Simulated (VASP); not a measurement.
# GaP (Imm2) in VASP: further runs

The runs below take GaP through relaxation of the atoms, with LDA.

Program: VASP 6.6.1. These are calculated values, not measurements. Logs are shortened: lines on timing, memory, paths and dates and some standing lists are left out, and cuts for length are marked.

**1. The cell of the first run**

Symmetry: Imm2, No. 44, orthorhombic system. Conventional cell: a = 3.812 Å, b = 3.850 Å, c = 5.368 Å, α = 90.00°, β = 90.00°, γ = 90.00°. Ga (site symmetry mm2) has 4 P at 2.34 Å within 3.1 Å. P (site symmetry mm2) has 4 Ga at 2.34 Å within 3.1 Å.

**2. Relaxation of the atoms, LDA (strained cell)**

File INCAR:

```
SYSTEM = GaP
PREC     = Accurate       ! precision mode
ENCUT    = 450            ! plane-wave cutoff, eV
EDIFF    = 1E-7           ! SCF threshold, eV
ISMEAR   = 0              ! smearing method
SIGMA    = 0.02           ! smearing width, eV
LREAL    = .False.        ! projectors in reciprocal space
LASPH    = .True.         ! aspherical terms in the spheres
NELM     = 120            ! most SCF steps
ALGO     = Normal         ! electronic algorithm
ISIF     = 2              ! what is computed and relaxed
LWAVE    = .False.        ! write WAVECAR
LCHARG   = .False.        ! write CHGCAR
GGA      = CA             ! functional
IBRION   = 2              ! ionic algorithm
NSW      = 60             ! ionic steps
EDIFFG   = -0.002         ! ionic threshold
GGA_COMPAT= .False.      
NELMIN   = 4
```

File KPOINTS:

```
Automatic mesh
0
Gamma
  8 8 8
  0 0 0
```

File POSCAR:

```
GaP
1.0
    0.0136744365      2.7089888952      2.6837536556
    2.7089888952      0.0136744365      2.6837536556
    2.7226633316      2.7226633316      0.0000000000
Ga P
1 1
Direct
    0.0007519882      0.0007519882     -0.0007519882
    0.2492480118      0.2492480118      0.2507519882
```

Potentials or basis: VASP PAW LDA potentials, release 64 (Ga_d, P).

The run is started by

```
$ cat potpaw_LDA.64/Ga_d/POTCAR potpaw_LDA.64/P/POTCAR > POTCAR
$ mpirun -np 1 vasp_std > vasp.out
```

OUTCAR:

```text
SYSTEM = GaP
   PREC = Accurate
   ENCUT = 450
   EDIFF = 1E-7
   ISMEAR = 0
   LREAL = .False.
   LASPH = .True.
   NELM = 120
   ISIF = 2
   GGA = CA
   IBRION = 2
   NSW = 60
   EDIFFG = -0.002
   NELMIN = 4

 ion  position               nearest neighbor table
   1  0.001  0.001  0.999-   2 2.34   2 2.34   2 2.34   2 2.34
   2  0.249  0.249  0.251-   1 2.34   1 2.34   1 2.34   1 2.34

  LATTYP: Found a body centered orthorhombic cell.
 ALAT       =     3.8117502624
 B/A-ratio  =     1.0101468208
 C/A-ratio  =     1.4081476859

  Lattice vectors:

 A1 = (   2.7089888951,   0.0136744364,  -2.6837536556)
 A2 = (  -2.7089888952,  -0.0136744365,  -2.6837536556)
 A3 = (   0.0136744365,   2.7089888952,   2.6837536556)

Analysis of symmetry for initial positions (statically):
=====================================================================
 Subroutine PRICEL returns:
 Original cell was already a primitive cell.

 Routine SETGRP: Setting up the symmetry group for a
 body centered orthorhombic supercell.

 Subroutine GETGRP returns: Found  4 space group operations
 (whereof  4 operations were pure point group operations)
 out of a pool of  8 trial point group operations.

The static configuration has the point symmetry C_2v.

Analysis of symmetry for dynamics (positions and initial velocities):
=====================================================================
 Subroutine PRICEL returns:
 Original cell was already a primitive cell.

 Routine SETGRP: Setting up the symmetry group for a
 body centered orthorhombic supercell.

 Subroutine GETGRP returns: Found  4 space group operations
 (whereof  4 operations were pure point group operations)
 out of a pool of  8 trial point group operations.

The dynamic configuration has the point symmetry C_2v.

 Subroutine INISYM returns: Found  4 space group operations
 (whereof  4 operations are pure point group operations),
 and found     1 'primitive' translations

----------------------------------------------------------------------------------------

                                     Primitive cell

  volume of cell :      39.3891

  direct lattice vectors                    reciprocal lattice vectors
     0.013674436  2.708988895  2.683753656    -0.185507112  0.185507112  0.186306220
     2.708988895  0.013674436  2.683753656     0.185507112 -0.185507112  0.186306220
     2.722663332  2.722663332  0.000000000     0.183643712  0.183643712 -0.186306220

  length of vectors
     3.813311095  3.813311095  3.850427409     0.321769770  0.321769770  0.319624832

  position of ions in fractional coordinates (direct lattice)
     0.000751988  0.000751988  0.999248012
     0.249248012  0.249248012  0.250751988

  ion indices of the primitive-cell ions
   primitive index   ion index
                 1           1
                 2           2

----------------------------------------------------------------------------------------

 KPOINTS: Automatic mesh

Automatic generation of k-mesh.
 Grid dimensions read from file:
 generate k-points for:    8    8    8

 Generating k-lattice:

  Cartesian coordinates                     Fractional coordinates (reciprocal lattice)
    -0.023188389  0.023188389  0.023288278     0.125000000  0.000000000  0.000000000
     0.023188389 -0.023188389  0.023288278     0.000000000  0.125000000  0.000000000
[... 65 lines left out ...]
   ISYM   =      2    0-nonsym 1-usesym 2-fastsym
   POTIM  = 0.5000    time-step for ionic-motion
   TEBEG  =    0.0;   TEEND  =   0.0 temperature during run
   PSTRESS=    0.0 pullay stress
   NELECT =      18.0000    total number of electrons
   NUPDOWN=      -1.0000    fix difference up-down
   EMIN   =  10.00;   EMAX   =-10.00  energy-range for DOS
   EFERMI =   0.00;   METHOD = LEGACY
   ISMEAR =     0;   SIGMA  =   0.02  broadening in eV -4-tet -1-fermi 0-gaus
   EFERMI_NEDOS =   21; number of points for ismear=-14 and -15
   IALGO  =     38    algorithm
   IMIX   =      4    mixing-type and parameters
     AMIX     =   0.40;   BMIX     =  1.00
     AMIX_MAG =   1.60;   BMIX_MAG =  1.00
  volume/ion in A,a.u.               =      19.69       132.91
  Fermi-wavevector in a.u.,A,eV,Ry     =   1.260976  2.382900 21.634103  1.590062
  Thomas-Fermi vector in A             =   2.394459
   LORBIT       =      0    0 simple, 1 ext, 2 COOP (PROOUT), +10 PAW based schemes
   GGA     = CA    functional components
   LHFCALC =     F    Hartree Fock is set to
   AEXX    =    0.0000 exact exchange contribution
   IVDW    =     0    specifies the selected vdW correction
   LEPSILON=     F    determine dielectric tensor
   LRPA    =     F    only Hartree local field effects (RPA)
 conjugate gradient relaxation of ions
 non-spin polarized calculation
 Gauss-broadening in eV      SIGMA  =   0.02
  energy-cutoff  :      450.00
  volume of cell :       39.39
 maximum number of plane-waves:       883
 NGX is ok and might be reduce to    28
   NGX = 13   NGY = 13   NGZ = 13

--------------------------------------- Ionic step        1  -------------------------------------------

 number of electron      18.0000002 magnetization

 Free energy of the ion-electron system (eV)
  ---------------------------------------------------
  ext. energy  EPLUGINS =         0.00000000
  ---------------------------------------------------
  free energy    TOTEN  =       -10.44872357 eV

  energy without entropy =      -10.44872357  energy(sigma->0) =      -10.44872357

------------------------ aborting loop because EDIFF is reached ----------------------------------------

  FORCE on cell =-STRESS in cart. coord.  units (eV):
  Direction    XX          YY          ZZ          XY          YZ          ZX
  --------------------------------------------------------------------------------------
  -------------------------------------------------------------------------------------
  Total       -0.1679130     -0.1679130      0.0077295     -0.1710786      0.0000000      0.0000000
  in kB       -6.8299697     -6.8299697      0.3144006     -6.9587342      0.0000000      0.0000000
  external PRESSURE =      -4.4485129 kB  Pullay stress =       0.0000000 kB

 VOLUME and BASIS-vectors are now :
 -----------------------------------------------------------------------------
  energy-cutoff  :      450.00
  volume of cell :       39.39
      direct lattice vectors                 reciprocal lattice vectors
     0.013674436  2.708988895  2.683753656    -0.185507112  0.185507112  0.186306220
     2.708988895  0.013674436  2.683753656     0.185507112 -0.185507112  0.186306220
     2.722663332  2.722663332  0.000000000     0.183643712  0.183643712 -0.186306220

 POSITION                                       TOTAL-FORCE (eV/Angst)
 -----------------------------------------------------------------------------------
      2.72266      2.72266      0.00404        -0.000000     -0.000000     -0.003757
      1.36133      1.36133      1.33784         0.000000      0.000000      0.003757
 -----------------------------------------------------------------------------------
    total drift:                                0.000000      0.000000     -0.000057

  FREE ENERGIE OF THE ION-ELECTRON SYSTEM (eV)
  ---------------------------------------------------
  free  energy   TOTEN  =       -10.4487235714 eV

  energy  without entropy=      -10.4487235714  energy(sigma->0) =      -10.44872357

--------------------------------------- Ionic step        2  -------------------------------------------

 number of electron      18.0000002 magnetization

 Free energy of the ion-electron system (eV)
  ---------------------------------------------------
  ext. energy  EPLUGINS =         0.00000000
  ---------------------------------------------------
  free energy    TOTEN  =       -10.44872426 eV

  energy without entropy =      -10.44872426  energy(sigma->0) =      -10.44872426

 E-fermi :   4.9482     XC(G=0): -10.2865

 val. band max:        4.8254545397   @ k =   0.0000   0.0000   0.0000
 cond. band min:       6.1568748310   @ k =   0.5000   0.5000   0.0000
 fundamental gap:      1.3314202914
 Fermi energy:         4.9482336837

 k-point     1 :       0.0000    0.0000    0.0000
  band No.  band energies     occupation
      1      -9.9660      2.00000
      2      -9.9655      2.00000
      3      -9.9632      2.00000
      4      -9.8589      2.00000
      5      -9.8579      2.00000
      6      -7.9271      2.00000
      7       4.7340      2.00000
      8       4.8135      2.00000
      9       4.8255      2.00000
     10       6.6498      0.00000
     11       8.5245      0.00000
     12       8.5680      0.00000
     13       8.6437      0.00000
[... 354 lines left out ...]
  band No.  band energies     occupation
      1     -10.0137      2.00000
      2      -9.9458      2.00000
      3      -9.9429      2.00000
      4      -9.8660      2.00000
      5      -9.8519      2.00000
      6      -7.1776      2.00000
      7       1.4476      2.00000
      8       3.5723      2.00000
      9       3.6446      2.00000
     10       7.6527      0.00000
     11       8.5992      0.00000
     12      10.3180      0.00000
     13      10.3957      0.00000

 [... further k-points ...]

------------------------ aborting loop because EDIFF is reached ----------------------------------------

  FORCE on cell =-STRESS in cart. coord.  units (eV):
  Direction    XX          YY          ZZ          XY          YZ          ZX
  --------------------------------------------------------------------------------------
  -------------------------------------------------------------------------------------
  Total       -0.1697365     -0.1697365      0.0059568     -0.1738455      0.0000000      0.0000000
  in kB       -6.9041420     -6.9041420      0.2422970     -7.0712780      0.0000000      0.0000000
  external PRESSURE =      -4.5219957 kB  Pullay stress =       0.0000000 kB

 VOLUME and BASIS-vectors are now :
 -----------------------------------------------------------------------------
  energy-cutoff  :      450.00
  volume of cell :       39.39
      direct lattice vectors                 reciprocal lattice vectors
     0.013674436  2.708988895  2.683753656    -0.185507112  0.185507112  0.186306220
     2.708988895  0.013674436  2.683753656     0.185507112 -0.185507112  0.186306220
     2.722663332  2.722663332  0.000000000     0.183643712  0.183643712 -0.186306220

 POSITION                                       TOTAL-FORCE (eV/Angst)
 -----------------------------------------------------------------------------------
      2.72266      2.72266      0.00386         0.000000      0.000000      0.000160
      1.36133      1.36133      1.33802        -0.000000     -0.000000     -0.000160
 -----------------------------------------------------------------------------------
    total drift:                                0.000000      0.000000      0.000127

  FREE ENERGIE OF THE ION-ELECTRON SYSTEM (eV)
  ---------------------------------------------------
  free  energy   TOTEN  =       -10.4487242571 eV

  energy  without entropy=      -10.4487242571  energy(sigma->0) =      -10.44872426

 reached required accuracy - stopping structural energy minimisation
```

Run time: 68 s. Hardware: 1 thread of Oxide Virtual Turin-like, shared host; peak memory 0.13 GiB.

Results:

| Quantity | Value |
| --- | --- |
| Free energy | -10.4487 eV |
| Energy gained by relaxing | 0.0 meV/atom |
| Ionic steps | 2 |
| Pressure after relaxing | -0.5 GPa |
| Band gap on the k mesh | 1.33 eV (least direct gap 1.82 eV) |

Final structure:
```cif
data_structure
_symmetry_space_group_name_H-M 'P 1'
_symmetry_Int_Tables_number 1
_cell_length_a 3.8133
_cell_length_b 3.8133
_cell_length_c 3.8504
_cell_angle_alpha 59.677
_cell_angle_beta 59.677
_cell_angle_gamma 59.973
_cell_volume 39.39
loop_
_atom_site_label
_atom_site_type_symbol
_atom_site_fract_x
_atom_site_fract_y
_atom_site_fract_z
_atom_site_occupancy
Ga1 Ga 0.00072 0.00072 0.99928 1
P1 P 0.24928 0.24928 0.25072 1
```

Caveat: the cell differs from its parent crystal (strained cell). A k mesh can miss the band edges.

**3. Relaxation of the atoms, LDA (strained cell)**

File INCAR:

```
PREC     = Accurate       # precision mode
ENCUT    = 450            # plane-wave cutoff, eV
EDIFF    = 1E-7           # SCF threshold, eV
ISMEAR   = 0              # smearing method
SIGMA    = 0.02           # smearing width, eV
LREAL    = False          # projectors in reciprocal space
LASPH    = True           # aspherical terms in the spheres
NELM     = 120            # most SCF steps
ALGO     = Normal         # electronic algorithm
ISIF     = 2              # what is computed and relaxed
LWAVE    = False          # write WAVECAR
LCHARG   = False          # write CHGCAR
IBRION   = 2              # ionic algorithm
NSW      = 60             # ionic steps
EDIFFG   = -0.002         # ionic threshold
GGA_COMPAT= False        
NELMIN   = 4
```

File KPOINTS:

```
regular mesh
0
Gamma
  8 8 8
```

File POSCAR:

```
GaP
1.0
    0.0138187283      2.7088446033      2.6838114797
    2.7088446033      0.0138187283      2.6838114797
    2.7226633316      2.7226633316      0.0000000000
Ga P
1 1
Direct
    0.0007317278      0.0007317278     -0.0007317278
    0.2492682722      0.2492682722      0.2507317278
```

Potentials or basis: VASP PAW LDA potentials, release 64 (Ga_d, P).

The run is started by

```
$ cat potpaw_LDA.64/Ga_d/POTCAR potpaw_LDA.64/P/POTCAR > POTCAR
$ mpirun -np 1 vasp_std > vasp.out
```

Wall time 68 s (1 thread of Oxide Virtual Turin-like, shared host); peak memory 0.13 GiB.

Results (log left out):

```yaml
Free_energy: -10.4487 eV
Pressure_after_relaxing: -0.4 GPa
Band_gap_on_the_k_mesh: 1.33 eV (least direct gap 1.83 eV)
```

Stress tensor (GPa, compression positive):
```
-0.67 -0.71  0.00
-0.71 -0.67  0.00
 0.00  0.00  0.04
```

Final structure:
```xyz
2
Lattice="0.0138 2.7088 2.6838 2.7088 0.0138 2.6838 2.7227 2.7227 0.0000" Properties=species:S:1:pos:R:3 pbc="T T T"
Ga    2.7227    2.7227    0.0039
P     1.3613    1.3613    1.3380
```

Levels at points of the mesh, in eV from the valence-band top:
| k point | band 7 | band 8 | band 9 | band 10 | band 11 | band 12 |
| --- | --- | --- | --- | --- | --- | --- |
| (0.00, 0.00, 0.00) | -0.09 | -0.01 | 0.00 | 1.83 | 3.70 | 3.74 |
| (0.50, 0.00, 0.00) | -6.89 | -1.28 | -1.17 | 1.51 | 4.51 | 4.62 |
| (0.50, 0.50, 0.00) | -6.96 | -2.95 | -2.82 | 1.33 | 1.59 | 10.60 |
| (0.00, 0.00, 0.50) | -6.91 | -1.20 | -1.16 | 1.62 | 4.60 | 4.64 |
| (0.50, 0.00, 0.50) | -7.02 | -2.82 | -2.81 | 1.43 | 1.65 | 10.60 |

Caveat: the cell differs from its parent crystal (strained cell). A k mesh can miss the band edges.
